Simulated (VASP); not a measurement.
# BrCIH2 in VASP: further runs

BrCIH2 is run at these levels: PBE; tasks: relaxation of the atoms.

Program: VASP 6.6.1. These are calculated values, not measurements. Logs are shortened: lines on timing, memory, paths and dates and some standing lists are left out, and cuts for length are marked.

### Step 1. The cell of the first run

The cell holds a molecule in a box, 5 atoms: a = 13.000 Å, b = 11.000 Å, c = 12.000 Å, α = 90.00°, β = 90.00°, γ = 90.00°.

### Step 2. Relaxation of the atoms, PBE (atoms moved at random)

File INCAR:

```
SYSTEM = H2CIBr
GGA = PE
ISMEAR = 0
SIGMA = 0.03
LWAVE = .FALSE.
LCHARG = .FALSE.
ISIF = 0
NSW = 120
PREC = Accurate
LASPH = .TRUE.
LREAL = .FALSE.
ALGO = Normal
EDIFF = 1E-6
NELM = 120
GGA_COMPAT = .FALSE.
IBRION = 2
EDIFFG = -0.01
NELMIN = 4
ENCUT = 520
EFERMI = MIDGAP
NELMDL = -8
```

File KPOINTS:

```
k-points
0
Gamma
  1 1 1
```

File POSCAR:

```
H2CIBr
1.0
   13.0000000000      0.0000000000      0.0000000000
    0.0000000000     11.0000000000      0.0000000000
    0.0000000000      0.0000000000     12.0000000000
Br C I H
1 1 1 2
Direct
    0.3783250000      0.4730360000      0.5310250000
    0.5264930000      0.4841650000      0.4928290000
    0.6304530000      0.4197480000      0.5936950000
    0.5399250000      0.5894680000      0.4821070000
    0.5230820000      0.4453780000      0.3995520000
```

Potentials or basis: VASP PAW PBE potentials, release 64 (Br, C, I, H).

On the command line:

```sh
$ cat potpaw_PBE.64/Br/POTCAR potpaw_PBE.64/C/POTCAR potpaw_PBE.64/I/POTCAR potpaw_PBE.64/H/POTCAR > POTCAR
$ mpirun -np 1 vasp_gam > vasp.out
```

OUTCAR:

```text
SYSTEM = H2CIBr
   GGA = PE
   ISMEAR = 0
   ISIF = 0
   NSW = 120
   PREC = Accurate
   LASPH = .TRUE.
   LREAL = .FALSE.
   EDIFF = 1E-6
   NELM = 120
   IBRION = 2
   EDIFFG = -0.01
   NELMIN = 4
   ENCUT = 520
   EFERMI = MIDGAP
   NELMDL = -8

 Found      1 irreducible k-points:

 Following reciprocal coordinates:
            Coordinates               Weight
  0.000000  0.000000  0.000000      1.000000
   k-points           NKPTS =      1   k-points in BZ     NKDIM =      1   number of bands    NBANDS=     14
   number of dos      NEDOS =    301   number of ions     NIONS =      5
   total plane-waves  NPLWV = 740880
   dimension x,y,z NGX =    98 NGY =   84 NGZ =   90
   dimension x,y,z NGXF=   196 NGYF=  168 NGZF=  180
   ions per type =               1   1   1   2
   NGX,Y,Z   is equivalent  to a cutoff of  12.53, 12.70, 12.47 a.u.
   NGXF,Y,Z  is equivalent  to a cutoff of  25.06, 25.39, 24.94 a.u.
 SYSTEM =  H2CIBr
   PREC   = accura    normal or accurate (medium, high low for compatibility)
   ISTART =      0    job   : 0-new  1-cont  2-samecut
   ICHARG =      2    charge: 1-file 2-atom 10-const
   ISPIN  =      1    spin polarized calculation?
   LNONCOLLINEAR =      F non collinear calculations
   LSORBIT =      F    spin-orbit coupling
   LASPH  =      T    aspherical Exc in radial PAW
   ENCUT  =  520.0 eV  38.22 Ry    6.18 a.u.  24.17 20.45 22.31*2*pi/ulx,y,z
   NELM   =    120;   NELMIN=  4; NELMDL= -8     # of ELM steps
   EDIFF  = 0.1E-05   stopping-criterion for ELM
   LREAL  =      F    real-space projection
   EDIFFG = -.1E-01   stopping-criterion for IOM
   NSW    =    120    number of steps for IOM
   IBRION =      2    ionic relax: 0-MD 1-quasi-New 2-CG
   NFREE  =      1    steps in history (QN), initial steepest desc. (CG)
   ISIF   =      0    stress and relaxation
   ISYM   =      2    0-nonsym 1-usesym 2-fastsym
   POTIM  = 0.5000    time-step for ionic-motion
   TEBEG  =    0.0;   TEEND  =   0.0 temperature during run

   SCALEE = 1.0000    scale energy and forces
   PSTRESS=    0.0 pullay stress
   NELECT =      20.0000    total number of electrons
   NUPDOWN=      -1.0000    fix difference up-down
   EMIN   =  10.00;   EMAX   =-10.00  energy-range for DOS
   EFERMI =   0.00;   METHOD = MIDGAP
   ISMEAR =     0;   SIGMA  =   0.03  broadening in eV -4-tet -1-fermi 0-gaus
   EFERMI_NEDOS =   21; number of points for ismear=-14 and -15
   IALGO  =     38    algorithm
   IMIX   =      4    mixing-type and parameters
     AMIX     =   0.40;   BMIX     =  1.00
     AMIX_MAG =   1.60;   BMIX_MAG =  1.00
  volume/ion in A,a.u.               =     343.20      2316.03
  Fermi-wavevector in a.u.,A,eV,Ry     =   0.371175  0.701420  1.874490  0.137771
  Thomas-Fermi vector in A             =   1.299103
   LORBIT       =      0    0 simple, 1 ext, 2 COOP (PROOUT), +10 PAW based schemes
   GGA     = PE    functional components
   LHFCALC =     F    Hartree Fock is set to
   AEXX    =    0.0000 exact exchange contribution
   IVDW    =     0    specifies the selected vdW correction
   LEPSILON=     F    determine dielectric tensor
   LRPA    =     F    only Hartree local field effects (RPA)

   CSHIFT  =0.1000    complex shift for real part using Kramers Kronig

   OMEGAMAX=  -1.0    maximum frequency
 conjugate gradient relaxation of ions
 non-spin polarized calculation
 Gauss-broadening in eV      SIGMA  =   0.03
  energy-cutoff  :      520.00
  volume of cell :     1716.00
 maximum number of plane-waves:     23131
 NGX is ok and might be reduce to    98

--------------------------------------- Ionic step        1  -------------------------------------------

 number of electron      20.0000001 magnetization

 Free energy of the ion-electron system (eV)
  ---------------------------------------------------
  ext. energy  EPLUGINS =         0.00000000
  ---------------------------------------------------
  free energy    TOTEN  =       -18.38194274 eV

  energy without entropy =      -18.38194274  energy(sigma->0) =      -18.38194274

------------------------ aborting loop because EDIFF is reached ----------------------------------------

 VOLUME and BASIS-vectors are now :
 -----------------------------------------------------------------------------
  energy-cutoff  :      520.00
  volume of cell :     1716.00
      direct lattice vectors                 reciprocal lattice vectors
    13.000000000  0.000000000  0.000000000     0.076923077  0.000000000  0.000000000
     0.000000000 11.000000000  0.000000000     0.000000000  0.090909091  0.000000000
     0.000000000  0.000000000 12.000000000     0.000000000  0.000000000  0.083333333

 POSITION                                       TOTAL-FORCE (eV/Angst)
 -----------------------------------------------------------------------------------
      4.91822      5.20340      6.37230         0.016785     -0.089291      0.311815
      6.84441      5.32581      5.91395        -2.418749      3.048982     -5.040274
      8.19589      4.61723      7.12434         2.212820     -1.490786      2.053581
      7.01902      6.48415      5.78528        -0.367517     -2.075806      0.238732
      6.80007      4.89916      4.79462         0.556662      0.606901      2.436146
 -----------------------------------------------------------------------------------
    total drift:                                0.000101      0.000007     -0.000112

  FREE ENERGIE OF THE ION-ELECTRON SYSTEM (eV)
  ---------------------------------------------------
  free  energy   TOTEN  =       -18.3819427389 eV

  energy  without entropy=      -18.3819427389  energy(sigma->0) =      -18.38194274

--------------------------------------- Ionic step        2  -------------------------------------------

 number of electron      19.9999999 magnetization

------------------------ aborting loop because EDIFF is reached ----------------------------------------

 VOLUME and BASIS-vectors are now :
 -----------------------------------------------------------------------------
  energy-cutoff  :      520.00
  volume of cell :     1716.00
      direct lattice vectors                 reciprocal lattice vectors
    13.000000000  0.000000000  0.000000000     0.076923077  0.000000000  0.000000000
     0.000000000 11.000000000  0.000000000     0.000000000  0.090909091  0.000000000
     0.000000000  0.000000000 12.000000000     0.000000000  0.000000000  0.083333333

 POSITION                                       TOTAL-FORCE (eV/Angst)
 -----------------------------------------------------------------------------------
      4.91903      5.19909      6.38734         0.608194      0.239219     -0.422761
      6.72772      5.47291      5.67079        -2.428561     -2.549541      7.673367
      8.30264      4.54531      7.22341        -0.815686      0.446829     -1.006776
      7.00129      6.38401      5.79680         1.610187      5.974843      0.199532
      6.82692      4.92844      4.91215         1.025867     -4.111351     -6.443362
 -----------------------------------------------------------------------------------
    total drift:                                0.000001     -0.000016     -0.000607

  FREE ENERGIE OF THE ION-ELECTRON SYSTEM (eV)
  ---------------------------------------------------
  free  energy   TOTEN  =       -17.8205959500 eV

  energy  without entropy=      -17.8205959500  energy(sigma->0) =      -17.82059595

--------------------------------------- Ionic step        3  -------------------------------------------

 number of electron      19.9999999 magnetization

------------------------ aborting loop because EDIFF is reached ----------------------------------------

 VOLUME and BASIS-vectors are now :
 -----------------------------------------------------------------------------
  energy-cutoff  :      520.00
  volume of cell :     1716.00
      direct lattice vectors                 reciprocal lattice vectors
    13.000000000  0.000000000  0.000000000     0.076923077  0.000000000  0.000000000
     0.000000000 11.000000000  0.000000000     0.000000000  0.090909091  0.000000000
     0.000000000  0.000000000 12.000000000     0.000000000  0.000000000  0.083333333

 POSITION                                       TOTAL-FORCE (eV/Angst)
 -----------------------------------------------------------------------------------
      4.91855      5.20167      6.37831         0.203936      0.027754      0.061782
      6.79779      5.38459      5.81679        -0.638550      0.069321      0.234675
      8.23854      4.58849      7.16392         0.082703     -0.233804      0.001438
      7.01194      6.44414      5.78989        -0.038400      0.293512     -0.183371
      6.81080      4.91086      4.84158         0.390312     -0.156783     -0.114525
 -----------------------------------------------------------------------------------
    total drift:                               -0.000138      0.000286     -0.000598

  FREE ENERGIE OF THE ION-ELECTRON SYSTEM (eV)
  ---------------------------------------------------
  free  energy   TOTEN  =       -18.9740135264 eV

  energy  without entropy=      -18.9740135264  energy(sigma->0) =      -18.97401353

[... ionic steps 4 to 18 ...]

--------------------------------------- Ionic step       19  -------------------------------------------

 number of electron      19.9999999 magnetization

------------------------ aborting loop because EDIFF is reached ----------------------------------------

 VOLUME and BASIS-vectors are now :
 -----------------------------------------------------------------------------
  energy-cutoff  :      520.00
  volume of cell :     1716.00
      direct lattice vectors                 reciprocal lattice vectors
    13.000000000  0.000000000  0.000000000     0.076923077  0.000000000  0.000000000
     0.000000000 11.000000000  0.000000000     0.000000000  0.090909091  0.000000000
     0.000000000  0.000000000 12.000000000     0.000000000  0.000000000  0.083333333

 POSITION                                       TOTAL-FORCE (eV/Angst)
 -----------------------------------------------------------------------------------
      4.92613      5.20477      6.39978        -0.005551     -0.003194      0.004560
      6.76866      5.40520      5.82270         0.000590     -0.030842     -0.006878
      8.22872      4.55014      7.14843        -0.003469      0.002807      0.000031
      6.98082      6.47171      5.75641         0.009994      0.022434     -0.002506
      6.87329      4.89792      4.86316        -0.001565      0.008795      0.004794
 -----------------------------------------------------------------------------------
    total drift:                                0.000551     -0.000664     -0.000060

  FREE ENERGIE OF THE ION-ELECTRON SYSTEM (eV)
  ---------------------------------------------------
  free  energy   TOTEN  =       -19.0102056223 eV

  energy  without entropy=      -19.0102056223  energy(sigma->0) =      -19.01020562

--------------------------------------- Ionic step       20  -------------------------------------------

 number of electron      19.9999999 magnetization

------------------------ aborting loop because EDIFF is reached ----------------------------------------

 VOLUME and BASIS-vectors are now :
 -----------------------------------------------------------------------------
  energy-cutoff  :      520.00
  volume of cell :     1716.00
      direct lattice vectors                 reciprocal lattice vectors
    13.000000000  0.000000000  0.000000000     0.076923077  0.000000000  0.000000000
     0.000000000 11.000000000  0.000000000     0.000000000  0.090909091  0.000000000
     0.000000000  0.000000000 12.000000000     0.000000000  0.000000000  0.083333333

 POSITION                                       TOTAL-FORCE (eV/Angst)
 -----------------------------------------------------------------------------------
      4.92598      5.20485      6.39980        -0.005307     -0.004082      0.003930
      6.76862      5.40482      5.82274         0.000363     -0.008021     -0.000490
      8.22855      4.55039      7.14808         0.000944     -0.001081      0.004927
      6.98096      6.47168      5.75648         0.006534      0.010983     -0.002385
      6.87350      4.89800      4.86340        -0.002534      0.002200     -0.005982
 -----------------------------------------------------------------------------------
    total drift:                               -0.000093     -0.000386     -0.000015

  FREE ENERGIE OF THE ION-ELECTRON SYSTEM (eV)
  ---------------------------------------------------
  free  energy   TOTEN  =       -19.0102141676 eV

  energy  without entropy=      -19.0102141676  energy(sigma->0) =      -19.01021417

--------------------------------------- Ionic step       21  -------------------------------------------

 number of electron      19.9999999 magnetization

 Free energy of the ion-electron system (eV)
  ---------------------------------------------------
  ext. energy  EPLUGINS =         0.00000000
  ---------------------------------------------------
  free energy    TOTEN  =       -19.01022035 eV

  energy without entropy =      -19.01022035  energy(sigma->0) =      -19.01022035

 E-fermi :  -4.1857     XC(G=0):  -0.9368

 val. band max:       -6.1270807280   @ k =   0.0000   0.0000   0.0000
 cond. band min:      -2.2443544807   @ k =   0.0000   0.0000   0.0000
 fundamental gap:      3.8827262473
 Fermi energy:        -4.1857176044

 k-point     1 :       0.0000    0.0000    0.0000
  band No.  band energies     occupation
      1     -20.7256      2.00000
      2     -17.9908      2.00000
      3     -15.6319      2.00000
      4     -11.3465      2.00000
      5     -10.1382      2.00000
      6      -9.4400      2.00000
      7      -6.7773      2.00000
      8      -6.7355      2.00000
      9      -6.1440      2.00000
     10      -6.1271      2.00000
     11      -2.2444      0.00000
     12      -0.9112      0.00000
     13      -0.4275      0.00000
     14       0.6483      0.00000

------------------------ aborting loop because EDIFF is reached ----------------------------------------

 VOLUME and BASIS-vectors are now :
 -----------------------------------------------------------------------------
  energy-cutoff  :      520.00
  volume of cell :     1716.00
      direct lattice vectors                 reciprocal lattice vectors
    13.000000000  0.000000000  0.000000000     0.076923077  0.000000000  0.000000000
     0.000000000 11.000000000  0.000000000     0.000000000  0.090909091  0.000000000
     0.000000000  0.000000000 12.000000000     0.000000000  0.000000000  0.083333333

 POSITION                                       TOTAL-FORCE (eV/Angst)
 -----------------------------------------------------------------------------------
      4.92589      5.20468      6.39991        -0.002095     -0.003453      0.003047
      6.76865      5.40477      5.82271         0.002719      0.001230     -0.003419
      8.22867      4.55023      7.14842        -0.002374      0.000848      0.001092
      6.98109      6.47204      5.75637         0.003695     -0.002678     -0.000828
      6.87331      4.89802      4.86309        -0.001945      0.004054      0.000108
 -----------------------------------------------------------------------------------
    total drift:                                0.000299     -0.000282     -0.000039

  FREE ENERGIE OF THE ION-ELECTRON SYSTEM (eV)
  ---------------------------------------------------
  free  energy   TOTEN  =       -19.0102203484 eV

  energy  without entropy=      -19.0102203484  energy(sigma->0) =      -19.01022035

 reached required accuracy - stopping structural energy minimisation
```

It took 18 min on 1 thread of Intel Xeon Platinum 8488C (Sapphire Rapids), shared host; peak memory 1.3 GiB.

Results:

- Free energy: -19.0102 eV
- Energy gained by relaxing: 125.7 meV/atom
- Ionic steps: 21
- Largest force after relaxing: 0.005 eV/Å
- Gap between the frontier levels: 3.88 eV

Forces in eV/Å, atoms in the order of the input:
```
Br  -0.002 -0.003  0.003
C    0.003  0.001 -0.003
I   -0.002  0.001  0.001
H    0.004 -0.003 -0.001
H   -0.002  0.004  0.000
```

The path:
```tsv
step	energy change (eV)	largest force (eV/Å)
1	0.0000	6.3680
2	0.5613	8.4427
3	-0.5921	0.6838
4	-0.5920	0.7140
5	-0.6108	0.4244
6	-0.6110	0.3938
7	-0.6192	0.2455
8	-0.6199	0.3825
9	-0.6253	0.2566
10	-0.6257	0.3213
11	-0.6265	0.3018
12	-0.6274	0.1084
13	-0.6279	0.0605
14	-0.6279	0.0618
15	-0.6282	0.0358
16	-0.6282	0.0415
17	-0.6283	0.0274
18	-0.6283	0.0275
19	-0.6283	0.0316
20	-0.6283	0.0130
21	-0.6283	0.0051
```

Final structure:
```xyz
5
Lattice="13.0000 0.0000 0.0000 0.0000 11.0000 0.0000 0.0000 0.0000 12.0000" Properties=species:S:1:pos:R:3 pbc="T T T"
Br    4.9259    5.2047    6.3999
C     6.7687    5.4048    5.8227
I     8.2287    4.5502    7.1484
H     6.9811    6.4720    5.7564
H     6.8733    4.8980    4.8631
```

Levels at points of the mesh, in eV from the valence-band top:
```csv
k point,band 7,band 8,band 9,band 10,band 11,band 12,band 13,band 14
"(0.00, 0.00, 0.00)",-0.65,-0.61,-0.02,0.00,3.88,5.22,5.70,6.78
```

Caveat: the cell differs from its parent crystal (atoms moved at random); spin-orbit coupling is left out, which moves the levels of the heavy elements.

### Step 3. Relaxation of the atoms, PBE (atoms moved at random)

Edit INCAR of step 2 so:

```diff
@@ -16,5 +16,5 @@
 IBRION = 2
-EDIFFG = -0.01
+EDIFFG = -0.002
 NELMIN = 4
-ENCUT = 520
+ENCUT = 640
 EFERMI = MIDGAP
```

KPOINTS is that of step 2.

POSCAR is that of step 2.

Potentials or basis: VASP PAW PBE potentials, release 64 (Br, C, I, H).

On the command line:

```sh
$ cat potpaw_PBE.64/Br/POTCAR potpaw_PBE.64/C/POTCAR potpaw_PBE.64/I/POTCAR potpaw_PBE.64/H/POTCAR > POTCAR
$ mpirun -np 1 vasp_gam > vasp.out
```

Wall time 37 min (1 thread of Intel Xeon Platinum 8488C (Sapphire Rapids), shared host); peak memory 1.8 GiB.

It converged, with:

- Free energy: -19.0149 eV
- Energy gained by relaxing: 125.9 meV/atom
- Ionic steps: 29
- Gap between the frontier levels: 3.88 eV

The path:
```
step  energy change (eV)  largest force (eV/Å)
   1              0.0000                6.3741
   2              0.5677                8.4750
   3             -0.5933                0.6846
   4             -0.5932                0.7145
   5             -0.6120                0.4240
   6             -0.6122                0.3937
   7             -0.6204                0.2446
   8             -0.6211                0.3793
   9             -0.6266                0.2538
  10             -0.6269                0.3186
  11             -0.6276                0.3184
  12             -0.6286                0.1084
  13             -0.6291                0.0604
  14             -0.6292                0.0617
  15             -0.6294                0.0360
  16             -0.6294                0.0413
  17             -0.6295                0.0271
  18             -0.6295                0.0272
  19             -0.6295                0.0323
  20             -0.6295                0.0129
  21             -0.6295                0.0050
  22             -0.6295                0.0057
  23             -0.6295                0.0040
  24             -0.6295                0.0054
  25             -0.6295                0.0038
  26             -0.6295                0.0064
  27             -0.6295                0.0053
  28             -0.6295                0.0028
  29             -0.6295                0.0015
```

Final structure:
```
Br C I H
1.0
    13.00000    0.00000    0.00000
     0.00000   11.00000    0.00000
     0.00000    0.00000   12.00000
Br C I H
1 1 1 2
Direct
  0.37893 0.47309 0.53337
  0.52067 0.49135 0.48521
  0.63293 0.41367 0.59572
  0.53706 0.58834 0.47968
  0.52867 0.44534 0.40523
```

Levels at points of the mesh, in eV from the valence-band top:
| k point | band 7 | band 8 | band 9 | band 10 | band 11 | band 12 | band 13 | band 14 |
| --- | --- | --- | --- | --- | --- | --- | --- | --- |
| (0.00, 0.00, 0.00) | -0.65 | -0.61 | -0.02 | 0.00 | 3.88 | 5.21 | 5.70 | 6.77 |

Caveat: the cell differs from its parent crystal (atoms moved at random); spin-orbit coupling is left out, which moves the levels of the heavy elements.
